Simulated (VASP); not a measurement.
# Cd16S15 (a cell with a defect): single point with PBE

Cd16S15 (a cell with a defect):

```xyz
31
Lattice="8.3278 0.0000 0.0000 -4.1639 7.2121 0.0000 0.0000 0.0000 13.5350" Properties=species:S:1:pos:R:3 pbc="T T T"
Cd    2.1069    1.2210    3.3803
Cd   -0.0016    2.4363    0.1366
Cd    2.0232    1.1737   10.1377
Cd    0.0013    2.5788    6.6110
Cd   -0.0009    4.8118    3.9718
Cd   -2.0590    6.0008    0.1372
Cd   -0.0016    4.8127   10.1842
Cd   -1.9404    5.9290    6.6123
Cd    6.2180    1.2225    3.3808
Cd    4.1623    2.4083   -0.1310
Cd    6.3020    1.1742   10.1377
Cd    4.1625    2.4082    6.8905
Cd    4.1624    4.7813    3.3802
Cd    2.0562    6.0004    0.1371
Cd    4.1620    4.8794   10.1385
Cd    1.9349    5.9332    6.6117
S     2.0954    1.2129    5.9109
S    -0.0011    2.5063    2.6700
S     2.0244    1.1744   12.6708
S    -0.0012    2.4487    9.1539
S    -1.9985    5.9645    2.6709
S    -0.0015    4.8127   12.6908
S    -2.0494    5.9949    9.1548
S     6.2319    1.2169    5.9114
S     4.1620    2.4079    2.3888
S     6.2999    1.1739   12.6709
S     4.1625    2.4092    9.4023
S     4.1600    4.7959    5.9108
S     1.9960    5.9663    2.6709
S     4.1627    4.8769   12.6717
S     2.0460    5.9953    9.1546
```

```
Program                : VASP 6.6.1
Task                   : single point
Functional             : PBE
Potentials or basis    : VASP PAW PBE potentials, release 64 (Cd, S)
Cutoff                 : 400 eV
k mesh                 : 1 × 1 × 1
Occupations            : fermi-dirac, width 0.01 eV
Spin                   : no spin polarisation
Dipole correction      : no
Further INCAR settings : LREAL = Auto; ALGO = Normal; EDIFF = 1e-06; NBANDS = 162
```

```
Pressure               : 0.8 GPa
Largest force          : 0.037 eV/Å
Band gap on the k mesh : 1.63 eV
```

Forces in eV/Å, atoms in the order of the input:
```
Cd  -0.005 -0.003 -0.007
Cd  -0.001  0.003  0.002
Cd  -0.004 -0.001  0.001
Cd  -0.002  0.023 -0.014
Cd   0.001  0.000  0.037
Cd   0.003 -0.002  0.002
Cd   0.000  0.001  0.010
Cd   0.020 -0.009 -0.015
Cd   0.004 -0.003 -0.008
Cd   0.001 -0.001 -0.005
Cd   0.004 -0.003  0.001
Cd   0.000 -0.002 -0.004
Cd  -0.001  0.007 -0.008
Cd  -0.002 -0.001  0.004
Cd   0.000  0.004  0.000
Cd  -0.020 -0.013 -0.012
S    0.003  0.003  0.008
S    0.001  0.009  0.006
S   -0.003 -0.003  0.001
S    0.001  0.000 -0.009
S    0.009 -0.004  0.004
S    0.000  0.000 -0.005
S   -0.001 -0.001 -0.008
S   -0.004  0.002  0.008
S    0.000  0.000  0.001
S    0.005 -0.001  0.001
S   -0.001  0.000  0.006
S    0.003 -0.004  0.008
S   -0.010 -0.006  0.004
S   -0.001  0.005  0.001
S   -0.001  0.001 -0.009
```

Stress tensor (GPa, compression positive):
```
 1.43  0.00  0.00
 0.00  1.42  0.00
 0.00  0.00 -0.44
```

Levels at points of the mesh, in eV from the valence-band top:
```csv
k point,band 139,band 140,band 141,band 142,band 143,band 144
"(0.00, 0.00, 0.00)",-0.29,0.00,0.00,1.63,2.20,2.84
```

Run time: 3.8 min on 1 thread of Intel Xeon 8481C, with other jobs on the host, peak memory 0.53 GiB.

Caveat: the k points lie up to 0.87 Å⁻¹ apart, too coarse for converged energies, forces and pressures.
